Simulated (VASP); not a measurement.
## CaSe: single point with PBE

Crystal: CaSe.

```xyz
2
Lattice="0.0000 2.9702 2.9702 2.9702 0.0000 2.9702 2.9702 2.9702 0.0000" Properties=species:S:1:pos:R:3 pbc="T T T"
Ca    0.0000    0.0000    0.0000
Se    2.9702    2.9702    2.9702
```

| Item | Value |
| --- | --- |
| Program | VASP 6.6.1 |
| Task | single point |
| Functional | PBE |
| Potentials or basis | VASP PAW PBE potentials, release 64 (Ca_sv, Se) |
| Cutoff | 500 eV |
| k mesh | 4 × 4 × 4 |
| Occupations | gaussian, width 0.01 eV |
| Spin | no spin polarisation |

```yaml
Pressure: 0.7 GPa
Band_gap_on_the_k_mesh: 2.04 eV (least direct gap 2.97 eV)
```

Levels at points of the mesh, in eV from the valence-band top:
```tsv
k point	band 5	band 6	band 7	band 8	band 9	band 10	band 11	band 12
(0.00, 0.00, 0.00)	-11.75	0.00	0.00	0.00	3.27	3.70	3.70	3.70
(0.50, 0.00, 0.00)	-11.08	-3.24	-1.17	-1.17	4.49	5.43	5.46	5.46
(0.50, 0.50, 0.00)	-11.19	-2.49	-0.92	-0.92	2.04	4.99	5.01	5.96
```

Run time: 7.2 s on 1 thread of Intel(R) Xeon(R) Platinum 8259CL CPU @ 2.50GHz (Skylake/Cascade Lake), with other jobs on the host, peak memory 0.17 GiB.

Caveat: the k points lie up to 0.46 Å⁻¹ apart. A k mesh can miss the band edges.
